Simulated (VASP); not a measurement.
# Mg in VASP: further runs, part 2 of 2

VASP 6.6.1. Earlier steps stand in the parts before.

## Step 3: Single point, r2SCAN (the cell strained at random)

Contents of POSCAR:

```
Mg
1.0
   -1.7907720000      1.7572340000      1.7420370000
    1.8058860000     -1.7680610000      1.7679780000
    1.7934440000      1.7707340000     -1.7528640000
Mg
1
Direct
    0.0000000000      0.0000000000      0.0000000000
```

Contents of INCAR.step1:

```
SYSTEM = Mg
ALGO = Normal ; EDIFF = 1E-4
ENCUT = 520 ; GGA = PE
ISMEAR = 0 ; LASPH = .TRUE.
LCHARG = .FALSE. ; LREAL = .FALSE.
LWAVE = .TRUE. ; NBANDS = 7
NELM = 80 ; PREC = Accurate
SIGMA = 0.1
```

Contents of INCAR.step2:

```
SYSTEM = Mg
ALGO = Normal ; EDIFF = 1E-6
ENCUT = 520 ; ISIF = 2
ISMEAR = 0 ; ISTART = 1
LASPH = .TRUE. ; LCHARG = .FALSE.
LMIXTAU = .TRUE. ; LREAL = .FALSE.
LWAVE = .FALSE. ; METAGGA = R2SCAN
NBANDS = 7 ; NELM = 80
PREC = Accurate ; SIGMA = 0.1
```

Contents of KPOINTS:

```
k-points
0
G
  8 8 8
  0 0 0
```

Potentials or basis: VASP PAW PBE potentials, release 64 (Mg).

Command:

```bash
$ cat potpaw_PBE.64/Mg/POTCAR > POTCAR
$ cp INCAR.step1 INCAR
$ mpirun -np 1 vasp_std > vasp.out
$ cp INCAR.step2 INCAR
$ mpirun -np 1 vasp_std > vasp.out
```

OUTCAR:

```text
SYSTEM = Mg
   EDIFF = 1E-6
   ENCUT = 520
   ISIF = 2
   ISMEAR = 0
   ISTART = 1
   LASPH = .TRUE.
   LREAL = .FALSE.
   METAGGA = R2SCAN
   NELM = 80
   PREC = Accurate

 ion  position               nearest neighbor table
   1  0.000  0.000  0.000-

  LATTYP: Found a triclinic cell.
 ALAT       =     7.9001215609
 B/A-ratio  =     0.6318825355
 C/A-ratio  =     0.3892367671
 COS(alpha) =     0.0012245320
 COS(beta)  =     0.2557731323
 COS(gamma) =     0.9494229564

  Lattice vectors:

 A1 = (   0.0097700000,  -7.0667630000,   3.5316690000)
 A2 = (   0.0124420000,  -3.5387950000,   3.5208420000)
 A3 = (  -1.8085580000,  -1.7599070000,  -1.7571510000)

Analysis of symmetry for initial positions (statically):
=====================================================================
 Subroutine PRICEL returns:
 Original cell was already a primitive cell.

 Routine SETGRP: Setting up the symmetry group for a
 triclinic supercell.

 Subroutine GETGRP returns: Found  2 space group operations
 (whereof  2 operations were pure point group operations)
 out of a pool of  2 trial point group operations.

The static configuration has the point symmetry S_2 .

Analysis of symmetry for dynamics (positions and initial velocities):
=====================================================================
 Subroutine PRICEL returns:
 Original cell was already a primitive cell.

 Routine SETGRP: Setting up the symmetry group for a
 triclinic supercell.

 Subroutine GETGRP returns: Found  2 space group operations
 (whereof  2 operations were pure point group operations)
 out of a pool of  2 trial point group operations.

The dynamic configuration has the point symmetry S_2 .

 Subroutine INISYM returns: Found  2 space group operations
 (whereof  2 operations are pure point group operations),
 and found     1 'primitive' translations

----------------------------------------------------------------------------------------

                                     Primitive cell

  volume of cell :      22.2850

  direct lattice vectors                    reciprocal lattice vectors
    -1.790772000  1.757234000  1.742037000    -0.001411185  0.284327390  0.285782181
     1.805886000 -1.768061000  1.767978000     0.276637663  0.000661160  0.283709915
     1.793444000  1.770734000 -1.752864000     0.277620493  0.283238032 -0.000321747

  length of vectors
     3.054411334  3.084316805  3.069930371     0.403132126  0.396257681  0.396606889

  position of ions in fractional coordinates (direct lattice)
     0.000000000  0.000000000  0.000000000

  ion indices of the primitive-cell ions
   primitive index   ion index
                 1           1

----------------------------------------------------------------------------------------

 KPOINTS: k-points

Automatic generation of k-mesh.
 Grid dimensions read from file:
 generate k-points for:    8    8    8

 Generating k-lattice:

  Cartesian coordinates                     Fractional coordinates (reciprocal lattice)
    -0.000176398  0.035540924  0.035722773     0.125000000  0.000000000  0.000000000
     0.034579708  0.000082645  0.035463739     0.000000000  0.125000000  0.000000000
     0.034702562  0.035404754 -0.000040218    -0.000000000  0.000000000  0.125000000

  Length of vectors
     0.050391516  0.049532210  0.049575861

  Shift w.r.t. Gamma in fractional coordinates (k-lattice)
     0.000000000  0.000000000  0.000000000

 Subroutine IBZKPT returns following result:
 ===========================================

 Found    260 irreducible k-points:

 Following reciprocal coordinates:
            Coordinates               Weight
  0.000000  0.000000  0.000000      1.000000
  0.125000  0.000000  0.000000      2.000000
  0.250000  0.000000  0.000000      2.000000
  0.375000  0.000000  0.000000      2.000000
  0.500000  0.000000  0.000000      1.000000
 -0.000000  0.125000  0.000000      2.000000
[... 16 lines left out ...]
  0.125000  0.375000  0.000000      2.000000
  0.250000  0.375000 -0.000000      2.000000
 [... further k-points ...]
   k-points           NKPTS =    260   k-points in BZ     NKDIM =    260   number of bands    NBANDS=      7
   number of dos      NEDOS =    301   number of ions     NIONS =      1
   total plane-waves  NPLWV =  13824
   dimension x,y,z NGX =    24 NGY =   24 NGZ =   24
   dimension x,y,z NGXF=    48 NGYF=   48 NGZF=   48
   ions per type =               1
   NGX,Y,Z   is equivalent  to a cutoff of  13.06, 12.94, 13.00 a.u.
   NGXF,Y,Z  is equivalent  to a cutoff of  26.13, 25.87, 25.99 a.u.
 SYSTEM =  Mg
   PREC   = accura    normal or accurate (medium, high low for compatibility)
   ISTART =      1    job   : 0-new  1-cont  2-samecut
   ICHARG =      0    charge: 1-file 2-atom 10-const
   ISPIN  =      1    spin polarized calculation?
   LNONCOLLINEAR =      F non collinear calculations
   LSORBIT =      F    spin-orbit coupling
   LASPH  =      T    aspherical Exc in radial PAW
   ENCUT  =  520.0 eV  38.22 Ry    6.18 a.u.   5.68  5.73  5.71*2*pi/ulx,y,z
   NELM   =     80;   NELMIN=  2; NELMDL=  0     # of ELM steps
   EDIFF  = 0.1E-05   stopping-criterion for ELM
   LREAL  =      F    real-space projection
   EDIFFG = 0.1E-04   stopping-criterion for IOM
   NSW    =      0    number of steps for IOM
   IBRION =     -1    ionic relax: 0-MD 1-quasi-New 2-CG
   NFREE  =      0    steps in history (QN), initial steepest desc. (CG)
   ISIF   =      2    stress and relaxation
   ISYM   =      2    0-nonsym 1-usesym 2-fastsym
   POTIM  = 0.5000    time-step for ionic-motion
   TEBEG  =    0.0;   TEEND  =   0.0 temperature during run
   PSTRESS=    0.0 pullay stress
   NELECT =       2.0000    total number of electrons
   NUPDOWN=      -1.0000    fix difference up-down
   EMIN   =  10.00;   EMAX   =-10.00  energy-range for DOS
   EFERMI =   0.00;   METHOD = LEGACY
   ISMEAR =     0;   SIGMA  =   0.10  broadening in eV -4-tet -1-fermi 0-gaus
   EFERMI_NEDOS =   21; number of points for ismear=-14 and -15
   IALGO  =     38    algorithm
   IMIX   =      4    mixing-type and parameters
     AMIX     =   0.40;   BMIX     =  1.00
     AMIX_MAG =   1.60;   BMIX_MAG =  1.00
  volume/ion in A,a.u.               =      22.29       150.39
  Fermi-wavevector in a.u.,A,eV,Ry     =   0.732960  1.385094  7.309470  0.537231
  Thomas-Fermi vector in A             =   1.825552
   LORBIT       =      0    0 simple, 1 ext, 2 COOP (PROOUT), +10 PAW based schemes
   METAGGA = R2SCAN    functional components
   LHFCALC =     F    Hartree Fock is set to
   AEXX    =    0.0000 exact exchange contribution
   IVDW    =     0    specifies the selected vdW correction
   LEPSILON=     F    determine dielectric tensor
   LRPA    =     F    only Hartree local field effects (RPA)
 non-spin polarized calculation
 Gauss-broadening in eV      SIGMA  =   0.10
  energy-cutoff  :      520.00
  volume of cell :       22.29
 maximum number of plane-waves:       617
   NGX = 11   NGY = 11   NGZ = 11

 number of electron       2.0000000 magnetization

 Free energy of the ion-electron system (eV)
  ---------------------------------------------------
  ext. energy  EPLUGINS =         0.00000000
  ---------------------------------------------------
  free energy    TOTEN  =        -4.11822682 eV

  energy without entropy =       -4.11632735  energy(sigma->0) =       -4.11727708

 E-fermi :   2.7284     XC(G=0):  -9.1336

 val. band max:        2.7224130334   @ k =   0.3750   0.1250   0.3750
 cond. band min:       2.7297061968   @ k =   0.1250   0.3750   0.3750
 fundamental gap:      0.0072931635
 Fermi energy:         2.7283724377

 k-point     1 :       0.0000    0.0000    0.0000
  band No.  band energies     occupation
      1      -4.7097      2.00000
      2      16.7036      0.00000
      3      16.8274      0.00000
      4      17.2579      0.00000
      5      18.8467      0.00000
      6      19.4000      0.00000
      7      19.4144      0.00000
[... 221 lines left out ...]
 k-point    24 :       0.2500    0.3750   -0.0000
  band No.  band energies     occupation
      1       2.1397      2.00000
      2       2.9364      0.00326
      3       6.0269      0.00000
      4      11.8948      0.00000
      5      17.6197      0.00000
      6      19.8003      0.00000
      7      21.0201      0.00000

 [... further k-points ...]

------------------------ aborting loop because EDIFF is reached ----------------------------------------

  FORCE on cell =-STRESS in cart. coord.  units (eV):
  Direction    XX          YY          ZZ          XY          YZ          ZX
  --------------------------------------------------------------------------------------
  -------------------------------------------------------------------------------------
  Total       -0.0080300      0.0239514     -0.0188447     -0.0109701      0.0279324     -0.0524564
  in kB       -0.5773140      1.7219814     -1.3548335     -0.7886898      2.0081966     -3.7713427
  external PRESSURE =      -0.0700554 kB  Pullay stress =       0.0000000 kB

 VOLUME and BASIS-vectors are now :
 -----------------------------------------------------------------------------
  energy-cutoff  :      520.00
  volume of cell :       22.29
      direct lattice vectors                 reciprocal lattice vectors
    -1.790772000  1.757234000  1.742037000    -0.001411185  0.284327390  0.285782181
     1.805886000 -1.768061000  1.767978000     0.276637663  0.000661160  0.283709915
     1.793444000  1.770734000 -1.752864000     0.277620493  0.283238032 -0.000321747

 POSITION                                       TOTAL-FORCE (eV/Angst)
 -----------------------------------------------------------------------------------
      0.00000      0.00000      0.00000        -0.000000      0.000000     -0.000000
 -----------------------------------------------------------------------------------
    total drift:                                0.000000      0.000000      0.000000

  FREE ENERGIE OF THE ION-ELECTRON SYSTEM (eV)
  ---------------------------------------------------
  free  energy   TOTEN  =        -4.1182268196 eV

  energy  without entropy=       -4.1163273474  energy(sigma->0) =       -4.11727708
```

OUTCAR.step1:

```text
SYSTEM = Mg
   EDIFF = 1E-4
   ENCUT = 520
   GGA = PE
   ISMEAR = 0
   LASPH = .TRUE.
[... 462 lines left out ...]
 -----------------------------------------------------------------------------------
      0.00000      0.00000      0.00000         0.000000      0.000000      0.000000
 -----------------------------------------------------------------------------------
    total drift:                                0.000000      0.000000      0.000000

  FREE ENERGIE OF THE ION-ELECTRON SYSTEM (eV)
  ---------------------------------------------------
  free  energy   TOTEN  =        -1.4706081586 eV

  energy  without entropy=       -1.4682723237  energy(sigma->0) =       -1.46944024
```

It took 66 s on 1 thread of Intel Xeon Platinum 8259CL at 2.50GHz (Skylake/Cascade Lake), shared host; peak memory 0.17 GiB.

What came out:

| Quantity | Value |
| --- | --- |
| Free energy | -4.1182 eV |
| Pressure | 0.0 GPa |
| Band gap on the k mesh | zero (bands 1 and 2 overlap by 4.80 eV) |

Stress tensor (GPa, compression positive):
```
-0.06 -0.08 -0.38
-0.08  0.17  0.20
-0.38  0.20 -0.14
```

Caveat: the cell differs from its parent crystal (the cell strained at random); the PAW data sets were made with another functional, which shifts forces and pressure a little.

## Step 4: Single point, r2SCAN+D3(BJ)

Contents of POSCAR:

```
Mg
1.0
   -1.7755100000      1.7924270000      1.7537570000
    1.8070460000     -1.7599370000      1.7528040000
    1.7735500000      1.7579770000     -1.7212670000
Mg
1
Direct
   -0.0233700000     -0.0297020000      0.0100650000
```

Contents of INCAR.step1:

```
SYSTEM = Mg
PREC = Accurate
ENCUT = 520
ISMEAR = -5
SIGMA = 0.05
LREAL = .FALSE.
LASPH = .TRUE.
NELM = 100
NBANDS = 7
GGA = PE
ALGO = Normal
EDIFF = 1E-4
LWAVE = .TRUE.
LCHARG = .FALSE.
```

Contents of INCAR.step2:

```
SYSTEM = Mg
PREC = Accurate
ENCUT = 520
EDIFF = 1E-6
ISMEAR = -5
SIGMA = 0.05
LREAL = .FALSE.
LASPH = .TRUE.
NELM = 100
ALGO = Normal
ISIF = 2
LWAVE = .FALSE.
LCHARG = .FALSE.
METAGGA = R2SCAN
LMIXTAU = .TRUE.
IVDW = 12
VDW_S6 = 1.0
VDW_S8 = 0.78981345
VDW_A1 = 0.49484001
VDW_A2 = 5.73083694
NBANDS = 7
ISTART = 1
```

Contents of KPOINTS:

```
regular mesh
0
G
  8 8 8
  0 0 0
```

Command:

```bash
$ cat potpaw_PBE.64/Mg/POTCAR > POTCAR
$ cp INCAR.step1 INCAR
$ mpirun -np 1 vasp_std > vasp.out
$ cp INCAR.step2 INCAR
$ mpirun -np 1 vasp_std > vasp.out
```

Wall time 64 s (1 thread of Intel Xeon Platinum 8259CL at 2.50GHz (Skylake/Cascade Lake), shared host); peak memory 0.18 GiB.

It converged, with:

```yaml
Free_energy: -4.2628 eV
Pressure: -1.3 GPa
Band_gap_on_the_k_mesh: zero (bands 1 and 2 overlap by 4.94 eV)
Dispersion_energy_per_atom: -0.138 eV
```

Stress tensor (GPa, compression positive):
```
-1.34 -0.07 -0.75
-0.07 -1.06 -0.85
-0.75 -0.85 -1.59
```

Levels at points of the mesh, in eV from the Fermi level:
```csv
k point,band 1,band 2,band 3,band 4,band 5,band 6
"(0.00, 0.00, 0.00)",-7.78,13.56,13.86,14.04,15.85,16.24
"(0.50, 0.00, 0.00)",-2.02,-1.17,8.87,9.96,10.83,12.56
"(0.00, 0.50, 0.00)",-2.05,-1.23,9.03,10.11,11.00,12.61
"(0.50, 0.50, 0.00)",-2.04,-1.20,9.19,10.07,11.31,12.61
"(0.00, 0.00, 0.50)",-2.02,-1.18,9.23,10.27,11.08,12.54
"(0.50, 0.00, 0.50)",-1.88,-0.97,8.93,9.84,10.80,12.32
"(0.00, 0.50, 0.50)",-1.84,-0.90,8.76,9.68,10.62,12.25
"(0.50, 0.50, 0.50)",3.71,3.81,3.92,4.00,4.27,8.65
```

Caveat: the PAW data sets were made with another functional, which shifts forces and pressure a little; tetrahedron occupations give inexact forces and stress in metals.

## Step 5: Single point, PBEsol, collinear spin

Contents of INCAR:

```
SYSTEM = Mg
PREC = Accurate ; ENCUT = 520
EDIFF = 1E-6 ; ISMEAR = 0
SIGMA = 0.1 ; LREAL = .FALSE.
LASPH = .TRUE. ; NELM = 150
ALGO = Normal ; ISIF = 2
LWAVE = .FALSE. ; LCHARG = .FALSE.
ISPIN = 2 ; MAGMOM = 0.5
LORBIT = 11 ; GGA = PS
NBANDS = 11
```

KPOINTS is that of step 4.

Contents of POSCAR:

```
Mg
1.0
   -1.8070380000      1.8357790000      1.8219640000
    1.7949270000     -1.7558900000      1.7299630000
    1.7538750000      1.7027260000     -1.7420740000
Mg
1
Direct
    0.0047090000     -0.0100630000      0.0089680000
```

Potentials or basis: VASP PAW PBE potentials, release 64 (Mg).

Command:

```bash
$ cat potpaw_PBE.64/Mg/POTCAR > POTCAR
$ mpirun -np 1 vasp_std > vasp.out
```

OUTCAR:

```text
SYSTEM = Mg
   PREC = Accurate
   ENCUT = 520
   EDIFF = 1E-6
   ISMEAR = 0
   LREAL = .FALSE.
   LASPH = .TRUE.
   NELM = 150
   ISIF = 2
   ISPIN = 2
   LORBIT = 11
   GGA = PS

 ion  position               nearest neighbor table
   1  0.005  0.990  0.009-

  LATTYP: Found a triclinic cell.
 ALAT       =     4.9367689735
 B/A-ratio  =     0.6080283275
 C/A-ratio  =     1.0136018049
 COS(alpha) =     0.0054458435
 COS(beta)  =     0.5139444558
 COS(gamma) =     0.8062405878

[... 888 lines left out ...]
  --------------------------------------------------------------------------------------
  -------------------------------------------------------------------------------------
  Total        0.0510741     -0.0052971      0.0614266      0.1673230     -0.2223309      0.0528863
  in kB        3.6719600     -0.3808329      4.4162507     12.0296508    -15.9844335      3.8022463
  external PRESSURE =       2.5691259 kB  Pullay stress =       0.0000000 kB

 VOLUME and BASIS-vectors are now :
 -----------------------------------------------------------------------------
  energy-cutoff  :      520.00
  volume of cell :       22.29
      direct lattice vectors                 reciprocal lattice vectors
    -1.807038000  1.835779000  1.821964000     0.005081319  0.276465204  0.275336461
     1.794927000 -1.755890000  1.729963000     0.282717556 -0.002131619  0.282549243
     1.753875000  1.702726000 -1.742074000     0.286066431  0.287026858 -0.005480332

 POSITION                                       TOTAL-FORCE (eV/Angst)
 -----------------------------------------------------------------------------------
      1.78408     -1.71431      1.70551        -0.000000      0.000000     -0.000000
 -----------------------------------------------------------------------------------
    total drift:                               -0.000000      0.000000     -0.000000

  FREE ENERGIE OF THE ION-ELECTRON SYSTEM (eV)
  ---------------------------------------------------
  free  energy   TOTEN  =        -1.6817904152 eV

  energy  without entropy=       -1.6794331701  energy(sigma->0) =       -1.68061179

 total charge

# of ion       s       p       d       tot
------------------------------------------
    1        0.209   0.131   0.013   0.352

 magnetization (x)

# of ion       s       p       d       tot
------------------------------------------
    1        0.000   0.000   0.000   0.000
```

stdout:

```text
POSCAR found type information on POSCAR Mg
 POSCAR found :  1 types and       1 ions
 scaLAPACK will be used
 -----------------------------------------------------------------------------
|                                                                             |
|                                                                             |
|     You enforced a specific xc type in the INCAR file but a different       |
|     I HOPE YOU KNOW WHAT YOU ARE DOING!                                     |
|                                                                             |
 -----------------------------------------------------------------------------

 LDA part: xc-table for (Slater+PW92), standard interpolation
 POSCAR, INCAR and KPOINTS ok, starting setup
 FFT: planning ... GRIDC
 FFT: planning ... GRID_SOFT
 FFT: planning ... GRID
 WAVECAR not read
 entering main loop
```

It took 47 s on 1 thread of Intel Xeon Platinum 8259CL at 2.50GHz (Skylake/Cascade Lake), shared host; peak memory 0.22 GiB.

What came out:

- Free energy: -1.6818 eV
- Pressure: 0.3 GPa
- Band gap on the k mesh: zero (filled and empty bands overlap)
- Net moment: 0.00 μB per cell
- Valence electrons inside the program's atomic spheres: Mg 0.35

Caveat: the PAW data sets were made with another functional, which shifts forces and pressure a little.

## Step 6: Summary

| level | spin | cell | k mesh | smearing | gap on the mesh (eV) | pressure (GPa) |
| --- | --- | --- | --- | --- | --- | --- |
| r2SCAN | off | a = 3.071 Å, angles 109.5°, 1 atom | 11 × 11 × 11 | gaussian 0.1 eV | none | 0.1 |
| r2SCAN | off | a = 3.054, b = 3.084, c = 3.070 Å, angles 108.4, 109.7, 110.3°, 1 atom | 8 × 8 × 8 | gaussian 0.1 eV | none | 0.0 |
| r2SCAN+D3(BJ) | off | a = 3.073, b = 3.072, c = 3.033 Å, angles 108.2, 108.9, 110.4°, 1 atom | 8 × 8 × 8 | tetrahedron | none | -1.3 |
| PBEsol | collinear | a = 3.155, b = 3.049, c = 3.002 Å, angles 108.2, 109.9, 110.2°, 1 atom | 8 × 8 × 8 | gaussian 0.1 eV | none | 0.3 |

Alike in all rows: task single point; potentials or basis VASP PAW PBE potentials, release 64 (Mg); cutoff (eV) 520.

Caveats: the PAW data sets were made with another functional, which shifts forces and pressure a little; tetrahedron occupations give inexact forces and stress in metals (at least some runs).

Absolute energies hang on the potentials; compare differences alone.

The gap in the log of VASP goes by the Fermi energy; the results here count the filled bands.